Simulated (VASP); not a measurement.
# CuO (P6_3mc) in VASP: further runs

CuO is run at these levels: LDA+U; tasks: single point.

All numbers are computed with VASP 6.6.1; they aren't measurements. Logs are shortened: lines on timing, memory, paths and dates and some standing lists are left out, and cuts for length are marked.

### Step 1. The cell of the first run

It takes space group P6_3mc (No. 186, hexagonal). Conventional cell: a = 3.288 Å, b = 3.288 Å, c = 5.385 Å, α = 90.00°, β = 90.00°, γ = 120.00°. Within 2.7 Å of Cu (site symmetry 3m) lie 4 O at 2.01 to 2.02 Å. O (site symmetry 3m) has 4 Cu at 2.01 to 2.02 Å within 2.7 Å.

### Step 2. Single point, LDA+U, collinear spin, ferromagnetic start

Input file INCAR:

```
SYSTEM = CuO
PREC = Accurate
ENCUT = 600
EDIFF = 1E-6
ISMEAR = 0
SIGMA = 0.05
LREAL = .FALSE.
LASPH = .TRUE.
NELM = 200
ALGO = Normal
ISIF = 2
LWAVE = .FALSE.
LCHARG = .FALSE.
ISPIN = 2
MAGMOM = 0.63 0.63 0.63 0.63 0.43 0.43 0.43 0.43
LORBIT = 11
NUPDOWN = 4.0
LMAXMIX = 4
LDAU = .TRUE.
LDAUTYPE = 2
LDAUL = 2 -1
LDAUU = 1 0
LDAUJ = 0 0
LDAUPRINT = 1
NBANDS = 48
GGA_COMPAT = .FALSE.
```

Input file KPOINTS:

```
regular mesh
0
G
  7 7 2
  0 0 0
```

Input file POSCAR:

```
CuO
1.0
    3.2880244300      0.0000000000      0.0000000000
   -1.6440122100      2.8475126800      0.0000000000
    0.0000000000      0.0000000000     10.7700497200
Cu O
4 4
Direct
    0.6666666667      0.3333333333      0.0000000000
    0.3333333333      0.6666666667      0.2500000000
    0.6666666667      0.3333333333      0.5000000000
    0.3333333333      0.6666666667      0.7500000000
    0.6666666667      0.3333333333      0.3126000000
    0.3333333333      0.6666666667      0.0626000000
    0.6666666667      0.3333333333      0.8126000000
    0.3333333333      0.6666666667      0.5626000000
```

Potentials or basis: VASP PAW LDA potentials, release 64 (Cu, O).

On the command line:

```console
$ cat potpaw_LDA.64/Cu/POTCAR potpaw_LDA.64/O/POTCAR > POTCAR
$ mpirun -np 1 vasp_std > vasp.out
```

OUTCAR:

```text
SYSTEM = CuO
   PREC = Accurate
   ENCUT = 600
   EDIFF = 1E-6
   ISMEAR = 0
   LREAL = .FALSE.
   LASPH = .TRUE.
   NELM = 200
   ISIF = 2
   ISPIN = 2
   LORBIT = 11
   NUPDOWN = 4.0

 ion  position               nearest neighbor table
   1  0.667  0.333  0.000-   6 2.01   6 2.01   6 2.01   7 2.02
   2  0.333  0.667  0.250-   5 2.01   5 2.01   5 2.01   6 2.02
   3  0.667  0.333  0.500-   8 2.01   8 2.01   8 2.01   5 2.02
   4  0.333  0.667  0.750-   7 2.01   7 2.01   7 2.01   8 2.02
   5  0.667  0.333  0.313-   2 2.01   2 2.01   2 2.01   3 2.02
   6  0.333  0.667  0.063-   1 2.01   1 2.01   1 2.01   2 2.02
   7  0.667  0.333  0.813-   4 2.01   4 2.01   4 2.01   1 2.02
   8  0.333  0.667  0.563-   3 2.01   3 2.01   3 2.01   4 2.02
[... 7 lines left out ...]
 A1 = (   3.2880244300,   0.0000000000,   0.0000000000)
 A2 = (  -1.6440122100,   2.8475126800,   0.0000000000)
 A3 = (   0.0000000000,   0.0000000000,  10.7700497200)

Analysis of symmetry for initial positions (statically):
=====================================================================
 Subroutine PRICEL returns following result:

  LATTYP: Found a hexagonal cell.
 ALAT       =     3.2880244300
 C/A-ratio  =     1.6377691148
[... 12 lines left out ...]
 Subroutine GETGRP returns: Found 12 space group operations
 (whereof  6 operations were pure point group operations)
 out of a pool of 24 trial point group operations.

The static configuration has the point symmetry C_3v.
 The point group associated with its full space group is C_6v.

Analysis of symmetry for dynamics (positions and initial velocities):
=====================================================================
 Subroutine PRICEL returns following result:

  LATTYP: Found a hexagonal cell.
 ALAT       =     3.2880244300
 C/A-ratio  =     1.6377691148
[... 12 lines left out ...]
 Subroutine GETGRP returns: Found 12 space group operations
 (whereof  6 operations were pure point group operations)
 out of a pool of 24 trial point group operations.

The dynamic configuration has the point symmetry C_3v.
 The point group associated with its full space group is C_6v.

Analysis of structural, dynamic, and magnetic symmetry:
=====================================================================
 Subroutine PRICEL returns following result:

  LATTYP: Found a hexagonal cell.
 ALAT       =     3.2880244300
 C/A-ratio  =     1.6377691148
[... 12 lines left out ...]
 Subroutine GETGRP returns: Found 12 space group operations
 (whereof  6 operations were pure point group operations)
 out of a pool of 24 trial point group operations.

The overall configuration has the point symmetry C_3v.
 The point group associated with its full space group is C_6v.

 Subroutine INISYM returns: Found 12 space group operations
 (whereof  6 operations are pure point group operations),
 and found     2 'primitive' translations

----------------------------------------------------------------------------------------

                                     Primitive cell

  volume of cell :      50.4183

  direct lattice vectors                    reciprocal lattice vectors
     3.288024430  0.000000000  0.000000000     0.304133993  0.175591843  0.000000000
    -1.644012210  2.847512680  0.000000000     0.000000000  0.351183686  0.000000000
     0.000000000  0.000000000  5.385024860     0.000000000  0.000000000  0.185700164

  length of vectors
     3.288024430  3.288024423  5.385024860     0.351183686  0.351183686  0.185700164

  position of ions in fractional coordinates (direct lattice)
     0.666666667  0.333333333  0.000000000
     0.333333333  0.666666667  0.500000000
     0.666666667  0.333333333  0.625200000
     0.333333333  0.666666667  0.125200000

  ion indices of the primitive-cell ions
   primitive index   ion index
                 1           1
                 2           2
                 3           7
                 4           6

----------------------------------------------------------------------------------------

 KPOINTS: regular mesh

Automatic generation of k-mesh.
 Grid dimensions read from file:
 generate k-points for:    7    7    2

 Generating k-lattice:

  Cartesian coordinates                     Fractional coordinates (reciprocal lattice)
     0.043447713  0.025084549  0.000000000     0.142857143  0.000000000  0.000000000
     0.000000000  0.050169098  0.000000000     0.000000000  0.142857143  0.000000000
[... 42 lines left out ...]
   ICHARG =      2    charge: 1-file 2-atom 10-const
   ISPIN  =      2    spin polarized calculation?
   LNONCOLLINEAR =      F non collinear calculations
   LSORBIT =      F    spin-orbit coupling
   LASPH  =      T    aspherical Exc in radial PAW
   ENCUT  =  600.0 eV  44.10 Ry    6.64 a.u.   6.57  6.57 21.51*2*pi/ulx,y,z
   NELM   =    200;   NELMIN=  2; NELMDL= -5     # of ELM steps
   EDIFF  = 0.1E-05   stopping-criterion for ELM
   LREAL  =      F    real-space projection
[... 52 lines left out ...]
  o =  0.9672  v =  0.2225 -0.7615 -0.0000  0.3320 -0.5102  0.0000  0.0000  0.0000  0.0000  0.0000      0.0000  0.0000  0.0000  0.0000  0.0000  0.0000  0.0000  0.0000  0.0000  0.0000
  o =  0.9672  v = -0.5102 -0.3320 -0.0000 -0.7615 -0.2225  0.0000  0.0000  0.0000  0.0000  0.0000      0.0000  0.0000  0.0000  0.0000  0.0000  0.0000  0.0000  0.0000  0.0000  0.0000
  o =  0.9749  v =  0.3320  0.5102 -0.0000 -0.2225 -0.7615  0.0000  0.0000  0.0000  0.0000  0.0000      0.0000  0.0000  0.0000  0.0000  0.0000  0.0000  0.0000  0.0000  0.0000  0.0000
  o =  0.9749  v =  0.7615 -0.2225  0.0000 -0.5102  0.3320  0.0000  0.0000  0.0000  0.0000  0.0000      0.0000  0.0000  0.0000  0.0000  0.0000  0.0000  0.0000  0.0000  0.0000  0.0000
  o =  0.9753  v =  0.0000 -0.0000 -1.0000 -0.0000  0.0000  0.0000  0.0000  0.0000  0.0000  0.0000      0.0000  0.0000  0.0000  0.0000  0.0000  0.0000  0.0000  0.0000  0.0000  0.0000

 number of electron      67.9999970 magnetization       3.9999940

 Free energy of the ion-electron system (eV)
  ---------------------------------------------------
  ext. energy  EPLUGINS =         0.00000000
  ---------------------------------------------------
  free energy    TOTEN  =       -42.53785713 eV

  energy without entropy =      -42.52686448  energy(sigma->0) =      -42.53236080

 E-fermi :   2.5839     XC(G=0): -11.1091

 val. band max:        2.9399080422   @ k =   0.0000   0.0000   0.0000
 cond. band min:       2.6055301684   @ k =   0.1429   0.1429   0.5000
 fundamental gap:     -0.3343778737
 Fermi energy:         3.2366864783

 spin component 1

 k-point     1 :       0.0000    0.0000    0.0000
  band No.  band energies     occupation
      1     -15.4738      1.00000
      2     -15.2020      1.00000
      3     -15.2020      1.00000
      4     -14.9192      1.00000
      5      -2.8706      1.00000
      6      -2.6262      1.00000
[... 773 lines left out ...]
     45      12.2849      0.00000
     46      12.2849      0.00000
 Fermi energy:         2.5839205402

 spin component 2

 k-point     1 :       0.0000    0.0000    0.0000
  band No.  band energies     occupation
      1     -14.9150      1.00000
      2     -14.6228      1.00000
      3     -14.6228      1.00000
      4     -14.3165      1.00000
      5      -2.4892      1.00000
      6      -2.1254      1.00000
[... 773 lines left out ...]
     45      12.5088      0.00000
     46      12.5088      0.00000
 [bands above 46 left out]

------------------------ aborting loop because EDIFF is reached ----------------------------------------

  FORCE on cell =-STRESS in cart. coord.  units (eV):
  Direction    XX          YY          ZZ          XY          YZ          ZX
  --------------------------------------------------------------------------------------
  -------------------------------------------------------------------------------------
  Total      -11.9987780    -11.9987779    -11.5859198     -0.0000000      0.0000000     -0.0000000
  in kB     -190.6466545   -190.6466538   -184.0868176     -0.0000003      0.0000000     -0.0000000
  external PRESSURE =    -188.4600420 kB  Pullay stress =       0.0000000 kB

 VOLUME and BASIS-vectors are now :
 -----------------------------------------------------------------------------
  energy-cutoff  :      600.00
  volume of cell :      100.84
      direct lattice vectors                 reciprocal lattice vectors
     3.288024430  0.000000000  0.000000000     0.304133993  0.175591843  0.000000000
    -1.644012210  2.847512680  0.000000000     0.000000000  0.351183686  0.000000000
     0.000000000  0.000000000 10.770049720     0.000000000  0.000000000  0.092850082

 POSITION                                       TOTAL-FORCE (eV/Angst)
 -----------------------------------------------------------------------------------
      1.64401      0.94917      0.00000        -0.000000     -0.000000     -0.014412
      0.00000      1.89834      2.69251         0.000000      0.000000     -0.014412
      1.64401      0.94917      5.38502         0.000000     -0.000000     -0.014412
      0.00000      1.89834      8.07754        -0.000000      0.000000     -0.014412
      1.64401      0.94917      3.36672         0.000000     -0.000000      0.014412
      0.00000      1.89834      0.67421         0.000000      0.000000      0.014412
      1.64401      0.94917      8.75174         0.000000     -0.000000      0.014412
      0.00000      1.89834      6.05923         0.000000      0.000000      0.014412
 -----------------------------------------------------------------------------------
    total drift:                                0.000000      0.000000     -0.001023

  FREE ENERGIE OF THE ION-ELECTRON SYSTEM (eV)
  ---------------------------------------------------
  free  energy   TOTEN  =       -42.5378571318 eV

  energy  without entropy=      -42.5268644759  energy(sigma->0) =      -42.53236080

 total charge

# of ion       s       p       d       tot
------------------------------------------
    1        0.335   0.340   9.126   9.801
    2        0.335   0.340   9.126   9.801
    3        0.335   0.340   9.126   9.801
    4        0.335   0.340   9.126   9.801
    5        1.546   3.322   0.000   4.868
    6        1.546   3.322   0.000   4.868
    7        1.546   3.322   0.000   4.868
    8        1.546   3.322   0.000   4.868
--------------------------------------------------
tot          7.525  14.648  36.504  58.677

 magnetization (x)

# of ion       s       p       d       tot
------------------------------------------
    1       -0.006   0.017   0.575   0.586
    2       -0.006   0.017   0.575   0.586
    3       -0.006   0.017   0.575   0.586
    4       -0.006   0.017   0.575   0.586
    5        0.007   0.357   0.000   0.364
    6        0.007   0.357   0.000   0.364
    7        0.007   0.357   0.000   0.364
    8        0.007   0.357   0.000   0.364
--------------------------------------------------
tot          0.004   1.497   2.299   3.801
```

It took 6 min on 1 thread of Oxide Virtual Turin-like, shared host; peak memory 0.25 GiB.

Results:

```
Free energy                                           : -42.5379 eV
Pressure                                              : -18.8 GPa
Largest force                                         : 0.014 eV/Å
Net moment                                            : 4.00 μB per cell
Site moments                                          : Cu +0.59; O +0.36 μB
Valence electrons inside the program's atomic spheres : Cu 9.80; O 4.87
```

Forces on the atoms (eV/Å):
```
Cu   0.000  0.000 -0.014
Cu   0.000  0.000 -0.014
Cu   0.000  0.000 -0.014
Cu   0.000  0.000 -0.014
O    0.000  0.000  0.014
O    0.000  0.000  0.014
O    0.000  0.000  0.014
O    0.000  0.000  0.014
```

Eigenvalues of the final occupation matrices:
```
    site  spin  trace               eigenvalues
site 1 d     1   4.86  0.97 0.97 0.97 0.97 0.98
site 1 d     2   4.29  0.81 0.81 0.82 0.92 0.92
site 2 d     1   4.86  0.97 0.97 0.97 0.97 0.98
site 2 d     2   4.29  0.81 0.81 0.82 0.92 0.92
site 3 d     1   4.86  0.97 0.97 0.97 0.97 0.98
site 3 d     2   4.29  0.81 0.81 0.82 0.92 0.92
site 4 d     1   4.86  0.97 0.97 0.97 0.97 0.98
site 4 d     2   4.29  0.81 0.81 0.82 0.92 0.92
```

Caveat: the cell stands under tension; the total moment is fixed, so each spin has its own Fermi level and the state may be an excited one.

### Step 3. Single point, LDA+U, collinear spin, ferromagnetic start

Input file INCAR:

```
PREC = Accurate ; ENCUT = 600
EDIFF = 1E-6 ; ISMEAR = 0
SIGMA = 0.05 ; LREAL = F
LASPH = T ; NELM = 200
ALGO = Normal ; ISIF = 2
LWAVE = F ; LCHARG = F
ISPIN = 2 ; MAGMOM = 0.4 0.4 0.4 0.4 0.26 0.26 0.26 0.26
LORBIT = 11 ; LMAXMIX = 4
LDAU = T ; LDAUTYPE = 2
LDAUL = 2 -1 ; LDAUU = 1 0
LDAUJ = 0 0 ; LDAUPRINT = 1
NBANDS = 48 ; GGA_COMPAT = F
```

Input file KPOINTS:

```
regular mesh
0
Gamma
  7 7 2
```

POSCAR is that of step 2.

Potentials or basis: VASP PAW LDA potentials, release 64 (Cu, O).

On the command line:

```console
$ cat potpaw_LDA.64/Cu/POTCAR potpaw_LDA.64/O/POTCAR > POTCAR
$ mpirun -np 1 vasp_std > vasp.out
```

Run time: 4.6 min. Hardware: 1 thread of Oxide Virtual Turin-like, shared host; peak memory 0.25 GiB.

Results (log left out):

```yaml
Free_energy: -42.6376 eV
Pressure: -19.7 GPa
Largest_force: 0.069 eV/Å
Net_moment: 2.66 μB per cell
Site_moments: Cu +0.40; O +0.23 μB
Valence_electrons_inside_the_program's_atomic_spheres: Cu 9.81; O 4.86
```

Forces in eV/Å, atoms in the order of the input:
```
Cu   0.000  0.000 -0.069
Cu   0.000  0.000 -0.069
Cu   0.000  0.000 -0.069
Cu   0.000  0.000 -0.069
O    0.000  0.000  0.069
O    0.000  0.000  0.069
O    0.000  0.000  0.069
O    0.000  0.000  0.069
```

Stress tensor (GPa, compression positive):
```
-20.03   0.00   0.00
  0.00 -20.03   0.00
  0.00   0.00 -19.19
```

Levels at points of the mesh, in eV from the Fermi level:
Spin up:
| k point | band 33 | band 34 | band 35 | band 36 | band 37 | band 38 | band 39 | band 40 |
| --- | --- | --- | --- | --- | --- | --- | --- | --- |
| (0.00, 0.00, 0.00) | 0.08 | 0.33 | 0.44 | 0.44 | 0.96 | 3.31 | 3.31 | 5.61 |
| (0.00, 0.00, 0.50) | 0.34 | 0.34 | 0.34 | 0.34 | 1.87 | 1.87 | 4.77 | 4.77 |
Spin down:
```tsv
k point	band 30	band 31	band 32	band 33	band 34	band 35
(0.00, 0.00, 0.00)	0.60	0.60	0.60	0.60	0.85	0.97
(0.00, 0.00, 0.50)	0.33	0.33	0.33	0.86	0.86	0.86
```

Eigenvalues of the final occupation matrices:
| site | spin | trace | eigenvalues |
| --- | --- | --- | --- |
| site 1 d | 1 | 4.77 | 0.94 0.94 0.95 0.96 0.96 |
| site 1 d | 2 | 4.38 | 0.84 0.84 0.85 0.93 0.93 |
| site 2 d | 1 | 4.77 | 0.94 0.94 0.95 0.96 0.96 |
| site 2 d | 2 | 4.38 | 0.84 0.84 0.85 0.93 0.93 |
| site 3 d | 1 | 4.77 | 0.94 0.94 0.95 0.96 0.96 |
| site 3 d | 2 | 4.38 | 0.84 0.84 0.85 0.93 0.93 |
| site 4 d | 1 | 4.77 | 0.94 0.94 0.95 0.96 0.96 |
| site 4 d | 2 | 4.38 | 0.84 0.84 0.85 0.93 0.93 |

Caveat: the cell stands under tension.

### Step 4. Single point, LDA+U, collinear spin, zero start

Input file INCAR:

```
ALGO = Normal
EDIFF = 1E-6
ENCUT = 600
GGA_COMPAT = F
ISIF = 2
ISMEAR = 0
ISPIN = 2
LASPH = T
LCHARG = F
LDAU = T
LDAUJ = 0 0
LDAUL = 2 -1
LDAUPRINT = 1
LDAUTYPE = 2
LDAUU = 1 0
LMAXMIX = 4
LORBIT = 11
LREAL = F
LWAVE = F
MAGMOM = 0 0 0 0 0 0 0 0
NBANDS = 48
NELM = 200
NUPDOWN = 0.0
PREC = Accurate
SIGMA = 0.05
```

Input file KPOINTS:

```
k-points
0
Gamma
  7 7 2
```

POSCAR is that of step 3.

On the command line:

```console
$ cat potpaw_LDA.64/Cu/POTCAR potpaw_LDA.64/O/POTCAR > POTCAR
$ mpirun -np 1 vasp_std > vasp.out
```

It took 6.5 min on 1 thread of Oxide Virtual Turin-like, shared host; peak memory 0.25 GiB.

Results (log left out):

```
Free energy                                           : -42.6136 eV
Pressure                                              : -20.2 GPa
Largest force                                         : 0.041 eV/Å
Net moment                                            : 0.00 μB per cell
Valence electrons inside the program's atomic spheres : Cu 9.81; O 4.86
```

Forces on the atoms (eV/Å):
```
Cu   0.000  0.000 -0.041
Cu   0.000  0.000 -0.041
Cu   0.000  0.000 -0.041
Cu   0.000  0.000 -0.041
O    0.000  0.000  0.041
O    0.000  0.000  0.041
O    0.000  0.000  0.041
O    0.000  0.000  0.041
```

Stress tensor (GPa, compression positive):
```
-20.47   0.00   0.00
  0.00 -20.47   0.00
  0.00   0.00 -19.66
```

Eigenvalues of the final occupation matrices:
| site | spin | trace | eigenvalues |
| --- | --- | --- | --- |
| site 1 d | 1 | 4.58 | 0.89 0.89 0.90 0.95 0.95 |
| site 1 d | 2 | 4.58 | 0.89 0.89 0.90 0.95 0.95 |
| site 2 d | 1 | 4.58 | 0.89 0.89 0.90 0.95 0.95 |
| site 2 d | 2 | 4.58 | 0.89 0.89 0.90 0.95 0.95 |
| site 3 d | 1 | 4.58 | 0.89 0.89 0.90 0.95 0.95 |
| site 3 d | 2 | 4.58 | 0.89 0.89 0.90 0.95 0.95 |
| site 4 d | 1 | 4.58 | 0.89 0.89 0.90 0.95 0.95 |
| site 4 d | 2 | 4.58 | 0.89 0.89 0.90 0.95 0.95 |

Caveat: the cell stands under tension; the total moment is fixed, so each spin has its own Fermi level.

### Step 5. Overview

```tsv
spin	fixed moment (μB)	pressure (GPa)	moment (μB)	largest force (eV/Å)
collinear, ferromagnetic start	4.0	-18.8	4.00	0.01
collinear, ferromagnetic start	-	-19.7	2.66	0.07
collinear, zero start	0.0	-20.2	0.00	0.04
```

Alike in all rows: task single point; level LDA+U; potentials or basis VASP PAW LDA potentials, release 64 (Cu, O); Cu d U = 1.0 eV; cell as given; k mesh 7 × 7 × 2; cutoff (eV) 600; smearing gaussian 0.05 eV.

Caveats: the cell stands under tension; the total moment is fixed, so each spin has its own Fermi level and the state may be an excited one (at least some runs); the total moment is fixed, so each spin has its own Fermi level (at least some runs).

Absolute energies hang on the potentials; compare differences alone.
